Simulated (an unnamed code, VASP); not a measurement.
## Two plane-wave programs on LaAl2N3

```xyz
6
Lattice="-1.7258 1.7258 6.4323 1.7258 -1.7258 6.4323 1.7258 1.7258 -6.4323" Properties=species:S:1:pos:R:3 pbc="T T T"
La    0.0000    0.0000    0.0000
N     0.0000    0.0000   10.5006
N     0.0000    0.0000    2.3639
N     0.0000    0.0000    6.4323
Al    0.0000    0.0000    4.2144
Al    0.0000    0.0000    8.6502
```

Alike in both runs: task single point; functional r2SCAN; k mesh 8 × 8 × 8; occupations fermi-dirac, width 0.02 eV; no spin polarisation.

|  | VASP | unnamed code |
| --- | --- | --- |
| version | VASP 6.6.1 | unnamed code |
| potentials or method | VASP PAW PBE potentials, release 64 (La, N, Al) | plane waves, PAW |
| plane-wave cutoff (eV) | 520 | 500 |
| valence electrons in the cell | 32 | 32 |

```csv
,VASP,unnamed code,unnamed code less VASP
pressure (GPa),-0.5,0.0,+0.52
rms of the force components (eV/Å),0.022,0.000,-0.0219
```

VASP's potentials were made for PBE, not for r2SCAN.

Spin-orbit coupling is off throughout.

Run times:

- unnamed code: 6.4 s of wall time on 2 threads of an Arm Neoverse V2, started by `dft run input.yaml --threads 2 --pin off --max-ram 3686MiB --backend cpu --events-out ev --progress --plain --runs-dir out`.

Each run was timed once on a host shared with other jobs, which can slow it. A time includes anything else that the run computed. The unnamed code was a development build.
